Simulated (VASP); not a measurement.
# Ga4TeO (Cmmm) in VASP: notebook

Runs on Ga4TeO. Level: PBE. Tasks: single point, relaxation of cell and atoms.

All numbers are computed with VASP 6.6.1; they aren't measurements. Logs are shortened: lines on timing, memory, paths and dates and some standing lists are left out, and cuts for length are marked.

## Step 1: The cell of the first run

Symmetry: Cmmm, No. 65, orthorhombic system. The conventional cell has a = 5.678 Å, b = 10.012 Å, c = 4.656 Å, α = 90.00°, β = 90.00°, γ = 90.00°. Within 2.4 Å of Ga (site symmetry m2m) lie 1 O at 1.79 Å. Ga (site symmetry 2/m) has 6 Ga at 2.82 to 2.84 Å and 2 Te at 2.88 Å and 4 O at 3.70 Å within 3.8 Å. Te (site symmetry mmm) has 4 Ga at 2.88 Å and 4 O at 3.67 Å within 3.8 Å. O (site symmetry mmm) has 2 Ga at 1.79 Å within 2.4 Å.

The cell was generated, and may not be a known phase.

## Step 2: Single point, PBE

File INCAR:

```
SYSTEM = Ga4TeO
  ALGO = Normal
  EDIFF = 1E-6
  ENCUT = 520
  GGA = PE
  ISIF = 2
  ISMEAR = 0
  LASPH = .True.
  LCHARG = .False.
  LREAL = .False.
  LWAVE = .False.
  NBANDS = 41
  NELM = 100
  PREC = Accurate
  SIGMA = 0.1
```

File KPOINTS:

```
k-points
0
Gamma
  4 4 4
  0 0 0
```

File POSCAR:

```
Ga4TeO
1.0
    2.8388897129     -5.0058833519      0.0000000000
    2.8388897129      5.0058833519      0.0000000000
    0.0000000000      0.0000000000      4.6562072367
Ga Te O
4 1 1
Direct
    0.3210354397      0.6789645603      0.0000000000
    0.6789645603      0.3210354397      0.0000000000
    0.0000000000      0.5000000000      0.5000000000
    0.5000000000      0.0000000000      0.5000000000
    0.0000000000      0.0000000000      0.5000000000
    0.5000000000      0.5000000000      0.0000000000
```

Potentials or basis: VASP PAW PBE potentials, release 64 (Ga_d, Te, O).

Command:

```bash
$ cat potpaw_PBE.64/Ga_d/POTCAR potpaw_PBE.64/Te/POTCAR potpaw_PBE.64/O/POTCAR > POTCAR
$ mpirun -np 1 vasp_std > vasp.out
```

OUTCAR:

```text
SYSTEM = Ga4TeO
   EDIFF = 1E-6
   ENCUT = 520
   GGA = PE
   ISIF = 2
   ISMEAR = 0
   LASPH = .True.
   LREAL = .False.
   NELM = 100
   PREC = Accurate

 ion  position               nearest neighbor table
   1  0.321  0.679  0.000-   6 1.79   4 2.82   3 2.82   3 2.82   4 2.82
   2  0.679  0.321  0.000-   6 1.79   4 2.82   3 2.82   3 2.82   4 2.82
   3  0.000  0.500  0.500-   1 2.82   2 2.82   1 2.82   2 2.82   4 2.84   4 2.84   5 2.88   5 2.88

   4  0.500  0.000  0.500-   1 2.82   2 2.82   1 2.82   2 2.82   3 2.84   3 2.84   5 2.88   5 2.88

   5  0.000  0.000  0.500-   3 2.88   4 2.88   3 2.88   4 2.88
   6  0.500  0.500  0.000-   1 1.79   2 1.79

  LATTYP: Found a base centered orthorhombic cell.
 ALAT       =     5.6777794258
 B/A-ratio  =     1.7633243479
 C/A-ratio  =     0.8200754005

  Lattice vectors:

 A1 = (   2.8388897129,  -5.0058833519,   0.0000000000)
 A2 = (   2.8388897129,   5.0058833519,   0.0000000000)
 A3 = (   0.0000000000,   0.0000000000,   4.6562072367)

Analysis of symmetry for initial positions (statically):
=====================================================================
 Subroutine PRICEL returns:
 Original cell was already a primitive cell.

 Routine SETGRP: Setting up the symmetry group for a
 base centered orthorhombic supercell.

 Subroutine GETGRP returns: Found  8 space group operations
 (whereof  8 operations were pure point group operations)
 out of a pool of  8 trial point group operations.

The static configuration has the point symmetry D_2h.

Analysis of symmetry for dynamics (positions and initial velocities):
=====================================================================
 Subroutine PRICEL returns:
 Original cell was already a primitive cell.

 Routine SETGRP: Setting up the symmetry group for a
 base centered orthorhombic supercell.

 Subroutine GETGRP returns: Found  8 space group operations
 (whereof  8 operations were pure point group operations)
 out of a pool of  8 trial point group operations.

The dynamic configuration has the point symmetry D_2h.

 Subroutine INISYM returns: Found  8 space group operations
 (whereof  8 operations are pure point group operations),
 and found     1 'primitive' translations

----------------------------------------------------------------------------------------

                                     Primitive cell

  volume of cell :     132.3401

  direct lattice vectors                    reciprocal lattice vectors
     2.838889713 -5.005883352  0.000000000     0.176125193 -0.099882471  0.000000000
     2.838889713  5.005883352  0.000000000     0.176125193  0.099882471  0.000000000
     0.000000000  0.000000000  4.656207237     0.000000000  0.000000000  0.214767073

  length of vectors
     5.754838220  5.754838220  4.656207237     0.202476151  0.202476151  0.214767073

  position of ions in fractional coordinates (direct lattice)
     0.321035440  0.678964560  0.000000000
     0.678964560  0.321035440  0.000000000
     0.000000000  0.500000000  0.500000000
     0.500000000  0.000000000  0.500000000
     0.000000000  0.000000000  0.500000000
     0.500000000  0.500000000  0.000000000

  ion indices of the primitive-cell ions
   primitive index   ion index
                 1           1
                 2           2
                 3           3
                 4           4
                 5           5
                 6           6

----------------------------------------------------------------------------------------

 KPOINTS: k-points

Automatic generation of k-mesh.
 Grid dimensions read from file:
 generate k-points for:    4    4    4

 Generating k-lattice:

  Cartesian coordinates                     Fractional coordinates (reciprocal lattice)
     0.044031298 -0.024970618  0.000000000     0.250000000  0.000000000  0.000000000
     0.044031298  0.024970618  0.000000000     0.000000000  0.250000000  0.000000000
     0.000000000  0.000000000  0.053691768     0.000000000  0.000000000  0.250000000

  Length of vectors
     0.050619038  0.050619038  0.053691768

  Shift w.r.t. Gamma in fractional coordinates (k-lattice)
     0.000000000  0.000000000  0.000000000

 Subroutine IBZKPT returns following result:
 ===========================================

 Found     21 irreducible k-points:

 Following reciprocal coordinates:
            Coordinates               Weight
  0.000000  0.000000  0.000000      1.000000
  0.250000  0.000000  0.000000      4.000000
  0.500000  0.000000  0.000000      2.000000
  0.250000  0.250000  0.000000      2.000000
  0.500000  0.250000  0.000000      4.000000
 -0.250000  0.250000  0.000000      2.000000
[... 13 lines left out ...]
 -0.250000  0.250000  0.500000      2.000000
  0.500000  0.500000  0.500000      1.000000
   k-points           NKPTS =     21   k-points in BZ     NKDIM =     21   number of bands    NBANDS=     41
   number of dos      NEDOS =    301   number of ions     NIONS =      6
   total plane-waves  NPLWV =  82944
   dimension x,y,z NGX =    48 NGY =   48 NGZ =   36
   dimension x,y,z NGXF=    96 NGYF=   96 NGZF=   72
   ions per type =               4   1   1
   NGX,Y,Z   is equivalent  to a cutoff of  13.87, 13.87, 12.85 a.u.
   NGXF,Y,Z  is equivalent  to a cutoff of  27.73, 27.73, 25.71 a.u.
 SYSTEM =  Ga4TeO
   PREC   = accura    normal or accurate (medium, high low for compatibility)
   ISTART =      0    job   : 0-new  1-cont  2-samecut
   ICHARG =      2    charge: 1-file 2-atom 10-const
   ISPIN  =      1    spin polarized calculation?
   LNONCOLLINEAR =      F non collinear calculations
   LSORBIT =      F    spin-orbit coupling
   LASPH  =      T    aspherical Exc in radial PAW
   ENCUT  =  520.0 eV  38.22 Ry    6.18 a.u.  10.70 10.70  8.66*2*pi/ulx,y,z
   NELM   =    100;   NELMIN=  2; NELMDL= -5     # of ELM steps
   EDIFF  = 0.1E-05   stopping-criterion for ELM
   LREAL  =      F    real-space projection
   EDIFFG = 0.1E-04   stopping-criterion for IOM
   NSW    =      0    number of steps for IOM
   IBRION =     -1    ionic relax: 0-MD 1-quasi-New 2-CG
   NFREE  =      0    steps in history (QN), initial steepest desc. (CG)
   ISIF   =      2    stress and relaxation
   ISYM   =      2    0-nonsym 1-usesym 2-fastsym
   POTIM  = 0.5000    time-step for ionic-motion
   TEBEG  =    0.0;   TEEND  =   0.0 temperature during run
   PSTRESS=    0.0 pullay stress
   NELECT =      64.0000    total number of electrons
   NUPDOWN=      -1.0000    fix difference up-down
   EMIN   =  10.00;   EMAX   =-10.00  energy-range for DOS
   EFERMI =   0.00;   METHOD = LEGACY
   ISMEAR =     0;   SIGMA  =   0.10  broadening in eV -4-tet -1-fermi 0-gaus
   EFERMI_NEDOS =   21; number of points for ismear=-14 and -15
   IALGO  =     38    algorithm
   IMIX   =      4    mixing-type and parameters
     AMIX     =   0.40;   BMIX     =  1.00
     AMIX_MAG =   1.60;   BMIX_MAG =  1.00
  volume/ion in A,a.u.               =      22.06       148.85
  Fermi-wavevector in a.u.,A,eV,Ry     =   1.285003  2.428304 22.466402  1.651234
  Thomas-Fermi vector in A             =   2.417164
   LORBIT       =      0    0 simple, 1 ext, 2 COOP (PROOUT), +10 PAW based schemes
   GGA     = PE    functional components
   LHFCALC =     F    Hartree Fock is set to
   AEXX    =    0.0000 exact exchange contribution
   IVDW    =     0    specifies the selected vdW correction
   LEPSILON=     F    determine dielectric tensor
   LRPA    =     F    only Hartree local field effects (RPA)
 non-spin polarized calculation
 Gauss-broadening in eV      SIGMA  =   0.10
  energy-cutoff  :      520.00
  volume of cell :      132.34
 maximum number of plane-waves:      3578
 NGX is ok and might be reduce to    48

 number of electron      63.9999991 magnetization

 Free energy of the ion-electron system (eV)
  ---------------------------------------------------
  ext. energy  EPLUGINS =         0.00000000
  ---------------------------------------------------
  free energy    TOTEN  =       -21.44939532 eV

  energy without entropy =      -21.43930544  energy(sigma->0) =      -21.44435038

 E-fermi :   3.7386     XC(G=0):  -9.6984

 val. band max:        3.6754933420   @ k =   0.5000   0.2500   0.5000
 cond. band min:       3.7451841641   @ k =   0.5000   0.5000   0.2500
 fundamental gap:      0.0696908221
 Fermi energy:         3.7385838702

 k-point     1 :       0.0000    0.0000    0.0000
  band No.  band energies     occupation
      1     -14.5696      2.00000
      2     -11.1483      2.00000
      3     -11.0982      2.00000
      4     -11.0692      2.00000
      5     -11.0086      2.00000
      6     -10.9783      2.00000
[... 33 lines left out ...]
     40      10.2180      0.00000
     41      10.3118      0.00000

 k-point     2 :       0.2500    0.0000    0.0000
  band No.  band energies     occupation
      1     -14.5665      2.00000
      2     -11.1010      2.00000
      3     -11.0725      2.00000
      4     -11.0523      2.00000
      5     -11.0096      2.00000
      6     -10.9817      2.00000
[... 33 lines left out ...]
     40       9.4194      0.00000
     41      10.0684      0.00000

 k-point     3 :       0.5000    0.0000    0.0000
  band No.  band energies     occupation
      1     -14.5634      2.00000
      2     -11.0280      2.00000
      3     -11.0208      2.00000
      4     -11.0208      2.00000
      5     -11.0051      2.00000
      6     -10.9884      2.00000
[... 33 lines left out ...]
     40      10.7529      0.00000
     41      10.8547      0.00000

 k-point     4 :       0.2500    0.2500    0.0000
  band No.  band energies     occupation
      1     -14.5634      2.00000
      2     -11.0228      2.00000
      3     -11.0210      2.00000
      4     -11.0206      2.00000
      5     -11.0113      2.00000
      6     -10.9889      2.00000
[... 693 lines left out ...]
     40      10.8275      0.00000
     41      10.9739      0.00000

 k-point    20 :      -0.2500    0.2500    0.5000
  band No.  band energies     occupation
      1     -14.5581      2.00000
      2     -11.1342      2.00000
      3     -11.1187      2.00000
      4     -11.0679      2.00000
      5     -11.0252      2.00000
      6     -10.9882      2.00000
[... 33 lines left out ...]
     40      10.8413      0.00000
     41      11.4145      0.00000

 k-point    21 :       0.5000    0.5000    0.5000
  band No.  band energies     occupation
      1     -14.5547      2.00000
      2     -11.1342      2.00000
      3     -11.1153      2.00000
      4     -11.0529      2.00000
      5     -11.0266      2.00000
      6     -10.9845      2.00000
[... 33 lines left out ...]
     40      10.5134      0.00000
     41      11.8681      0.00000

------------------------ aborting loop because EDIFF is reached ----------------------------------------

  FORCE on cell =-STRESS in cart. coord.  units (eV):
  Direction    XX          YY          ZZ          XY          YZ          ZX
  --------------------------------------------------------------------------------------
  -------------------------------------------------------------------------------------
  Total        0.1250549      0.0621918      0.0251306      0.0000000      0.0000000      0.0000000
  in kB        1.5139788      0.7529259      0.3042442      0.0000000      0.0000000      0.0000000
  external PRESSURE =       0.8570496 kB  Pullay stress =       0.0000000 kB

 VOLUME and BASIS-vectors are now :
 -----------------------------------------------------------------------------
  energy-cutoff  :      520.00
  volume of cell :      132.34
      direct lattice vectors                 reciprocal lattice vectors
     2.838889713 -5.005883352  0.000000000     0.176125193 -0.099882471  0.000000000
     2.838889713  5.005883352  0.000000000     0.176125193  0.099882471  0.000000000
     0.000000000  0.000000000  4.656207237     0.000000000  0.000000000  0.214767073

 POSITION                                       TOTAL-FORCE (eV/Angst)
 -----------------------------------------------------------------------------------
      2.83889      1.79175      0.00000        -0.000000      0.020842      0.000000
      2.83889     -1.79175      0.00000        -0.000000     -0.020842      0.000000
      1.41944      2.50294      2.32810        -0.000000      0.000000      0.000000
      1.41944     -2.50294      2.32810        -0.000000      0.000000      0.000000
      0.00000      0.00000      2.32810        -0.000000      0.000000      0.000000
      2.83889      0.00000      0.00000         0.000000      0.000000      0.000000
 -----------------------------------------------------------------------------------
    total drift:                               -0.000000     -0.000000     -0.000000

  FREE ENERGIE OF THE ION-ELECTRON SYSTEM (eV)
  ---------------------------------------------------
  free  energy   TOTEN  =       -21.4493953194 eV

  energy  without entropy=      -21.4393054360  energy(sigma->0) =      -21.44435038
```

Wall time 1.9 min (1 thread of Intel Xeon Platinum 8259CL at 2.50GHz (Skylake/Cascade Lake), shared host); peak memory 0.33 GiB.

Results:

- Free energy: -21.4494 eV
- Pressure: 0.1 GPa
- Largest force: 0.021 eV/Å
- Band gap on the k mesh: zero (bands 32 and 33 overlap by 1.30 eV)

Forces in eV/Å, atoms in the order of the input:
```
Ga   0.000  0.021  0.000
Ga   0.000 -0.021  0.000
Ga   0.000  0.000  0.000
Ga   0.000  0.000  0.000
Te   0.000  0.000  0.000
O    0.000  0.000  0.000
```

Caveat: spin-orbit coupling is left out, which moves the levels of the heavy elements.

## Step 3: Single point, PBE

This run uses another cell than the first one, of 18.40 Å³/atom.

File INCAR:

```
SYSTEM = Ga4TeO
PREC = Accurate
ENCUT = 520
EDIFF = 1E-6
ISMEAR = 0
SIGMA = 0.1
LREAL = .FALSE.
LASPH = .TRUE.
NELM = 60
ALGO = Normal
ISIF = 2
LWAVE = .FALSE.
LCHARG = .FALSE.
GGA = PE
NBANDS = 41
```

File KPOINTS:

```
regular mesh
0
G
  4 4 4
  0 0 0
```

File POSCAR:

```
Ga4TeO
1.0
    2.6982115800     -4.6768102700      0.0000000000
    2.6982115800      4.6768102700      0.0000000000
    0.0000000000      0.0000000000      4.3731824300
Ga Te O
4 1 1
Direct
    0.1700774500      0.8299225500      0.0000000000
    0.8299225500      0.1700774500      0.0000000000
    0.0000000000      0.5000000000      0.5000000000
    0.5000000000      0.0000000000      0.5000000000
    0.0000000000      0.0000000000      0.5000000000
    0.5000000000      0.5000000000      0.0000000000
```

Potentials or basis: VASP PAW PBE potentials, release 64 (Ga_d, Te, O).

Command:

```bash
$ cat potpaw_PBE.64/Ga_d/POTCAR potpaw_PBE.64/Te/POTCAR potpaw_PBE.64/O/POTCAR > POTCAR
$ mpirun -np 1 vasp_std > vasp.out
```

It took 98 s on 1 thread of Intel Xeon Platinum 8259CL at 2.50GHz (Skylake/Cascade Lake), shared host; peak memory 0.27 GiB.

The run converged. Its results:

```yaml
Free_energy: -16.3887 eV
Pressure: 11.6 GPa
Largest_force: 1.462 eV/Å
Band_gap_on_the_k_mesh: zero (bands 32 and 33 overlap by 1.15 eV)
```

Forces on the atoms (eV/Å):
```
Ga   0.000 -1.462  0.000
Ga   0.000  1.462  0.000
Ga   0.000  0.000  0.000
Ga   0.000  0.000  0.000
Te   0.000  0.000  0.000
O    0.000  0.000  0.000
```

Stress tensor (GPa, compression positive):
```
 2.85  0.00  0.00
 0.00 16.66  0.00
 0.00  0.00 15.21
```

Levels at points of the mesh, in eV from the Fermi level:
```tsv
k point	band 28	band 29	band 30	band 31	band 32	band 33	band 34	band 35	band 36	band 37
(0.00, 0.00, 0.00)	-3.13	-2.70	-0.41	-0.40	0.01	0.95	1.02	1.39	2.74	3.24
(0.50, 0.00, 0.00)	-1.60	-1.41	-0.99	-0.55	-0.38	-0.09	1.16	1.41	2.40	2.54
(0.50, 0.50, 0.00)	-2.51	-1.65	-0.84	-0.75	-0.50	0.03	0.18	1.22	1.78	2.83
(0.00, 0.00, 0.50)	-3.34	-3.25	-1.96	-1.52	-1.42	-0.89	-0.85	4.06	4.23	4.76
(0.50, 0.00, 0.50)	-3.68	-0.53	-0.28	-0.21	0.26	0.42	1.76	3.57	3.63	3.93
(0.50, 0.50, 0.50)	-2.88	-0.49	-0.45	0.15	0.17	0.22	1.20	2.34	2.83	3.40
```

Caveat: the stress differs along the axes, from 3 to 17 GPa; spin-orbit coupling is left out, which moves the levels of the heavy elements; forces of over 1 eV/Å act on the atoms, so gaps and moduli don't describe the material at rest.

## Step 4: Relaxation of cell and atoms, PBE

This run uses another cell than the first one, of 18.40 Å³/atom.

File INCAR:

```
ALGO = Normal ; EDIFF = 1E-6
EDIFFG = -0.04 ; ENCUT = 600
GGA = PE ; IBRION = 2
ISIF = 3 ; ISMEAR = 0
LASPH = T ; LCHARG = F
LREAL = F ; LWAVE = F
NELM = 60 ; NSW = 90
PREC = Accurate ; SIGMA = 0.1
```

File KPOINTS:

```
k-points
0
Gamma
  4 4 4
```

POSCAR is that of step 3.

Command:

```bash
$ cat potpaw_PBE.64/Ga_d/POTCAR potpaw_PBE.64/Te/POTCAR potpaw_PBE.64/O/POTCAR > POTCAR
$ mpirun -np 1 vasp_std > vasp.out
```

Wall time 28 min (1 thread of Intel Xeon Platinum 8259CL at 2.50GHz (Skylake/Cascade Lake), shared host); peak memory 0.35 GiB.

It converged, with:

| Property | Result |
| --- | --- |
| Free energy | -18.3605 eV |
| Relaxed volume | 22.20 Å³/atom |
| Relaxed cell | a = 5.997 Å, b = 5.997 Å, c = 5.289 Å, α = 90.00°, β = 90.00°, γ = 135.55° |
| Space group after relaxing (to 0.1 Å) | Cmmm (No. 65) |
| Energy gained by relaxing | 328.6 meV/atom |
| Ionic steps | 23 |
| Pressure after relaxing | 0.2 GPa |
| Largest force after relaxing | 0.029 eV/Å |
| Band gap on the k mesh | zero (bands 32 and 33 overlap by 1.05 eV) |

Forces in eV/Å, atoms in the order of the input:
```
Ga   0.000  0.029  0.000
Ga   0.000 -0.029  0.000
Ga   0.000  0.000  0.000
Ga   0.000  0.000  0.000
Te   0.000  0.000  0.000
O    0.000  0.000  0.000
```

Stress tensor (GPa, compression positive):
```
0.28 0.00 0.00
0.00 0.12 0.00
0.00 0.00 0.19
```

The path:
| step | energy change (eV) | largest force (eV/Å) | pressure (GPa) | volume (Å³) |
| --- | --- | --- | --- | --- |
| 1 | 0.0000 | 1.4616 | 11.53 | 110.37 |
| 2 | -0.9882 | 0.1850 | -0.49 | 132.68 |
| 3 | -0.9911 | 0.1228 | -1.12 | 134.78 |
| 4 | -0.9913 | 0.1397 | -0.96 | 134.26 |
| 5 | -1.0505 | 0.0049 | -0.72 | 132.30 |
| 6 | -1.1743 | 0.4651 | 0.62 | 126.18 |
| 7 | -1.1749 | 0.5627 | 0.97 | 124.89 |
| 8 | -1.2094 | 0.7028 | 0.76 | 125.40 |
| 9 | -1.2163 | 0.7809 | 0.68 | 125.65 |
| 10 | -1.2895 | 0.7845 | 0.13 | 127.20 |
| 11 | -1.4743 | 0.8013 | -1.03 | 131.81 |
| 12 | -1.7150 | 0.7110 | -2.52 | 140.81 |
| 13 | -1.8047 | 0.5620 | -1.80 | 138.97 |
| 14 | -1.8662 | 0.1878 | -0.55 | 136.16 |
| 15 | -1.9043 | 0.1476 | -0.32 | 135.09 |
| 16 | -1.9574 | 0.0208 | 0.29 | 132.57 |
| 17 | -1.9614 | 0.0450 | 0.63 | 131.45 |
| 18 | -1.9616 | 0.0307 | 0.54 | 131.66 |
| 19 | -1.9701 | 0.0270 | 0.13 | 132.86 |
| 20 | -1.9710 | 0.0501 | -0.02 | 133.34 |
| 21 | -1.9710 | 0.0520 | -0.05 | 133.38 |
| 22 | -1.9713 | 0.0407 | 0.04 | 133.30 |
| 23 | -1.9715 | 0.0293 | 0.20 | 133.21 |

Final structure:
```cif
data_structure
_symmetry_space_group_name_H-M 'P 1'
_symmetry_Int_Tables_number 1
_cell_length_a 5.9972
_cell_length_b 5.9972
_cell_length_c 5.2892
_cell_angle_alpha 90.000
_cell_angle_beta 90.000
_cell_angle_gamma 135.552
_cell_volume 133.21
loop_
_atom_site_label
_atom_site_type_symbol
_atom_site_fract_x
_atom_site_fract_y
_atom_site_fract_z
_atom_site_occupancy
Ga1 Ga 0.12400 0.87600 0.00000 1
Ga2 Ga 0.87600 0.12400 0.00000 1
Ga3 Ga 0.00000 0.50000 0.50000 1
Ga4 Ga 0.50000 0.00000 0.50000 1
Te1 Te 0.00000 0.00000 0.50000 1
O1 O 0.50000 0.50000 0.00000 1
```

Levels at points of the mesh, in eV from the Fermi level:
```csv
k point,band 30,band 31,band 32,band 33,band 34,band 35
"(0.00, 0.00, 0.00)",-0.65,-0.50,-0.40,0.41,0.48,0.64
"(0.50, 0.00, 0.00)",-1.04,-0.56,-0.43,-0.07,1.49,1.70
"(0.50, 0.50, 0.00)",-1.00,-0.58,-0.29,-0.19,0.43,1.68
"(0.00, 0.00, 0.50)",-1.17,-0.85,-0.26,-0.11,1.60,2.03
"(0.50, 0.00, 0.50)",-0.94,-0.15,0.33,1.01,1.55,2.60
"(0.50, 0.50, 0.50)",-0.64,-0.51,0.86,1.03,1.96,2.67
```

Caveat: the volume moved by over 15 % at a fixed basis, so the end points are rough; spin-orbit coupling is left out, which moves the levels of the heavy elements.

(Continued in part 2 of 2.)

The gap in the log of VASP goes by the Fermi energy; the results here count the filled bands.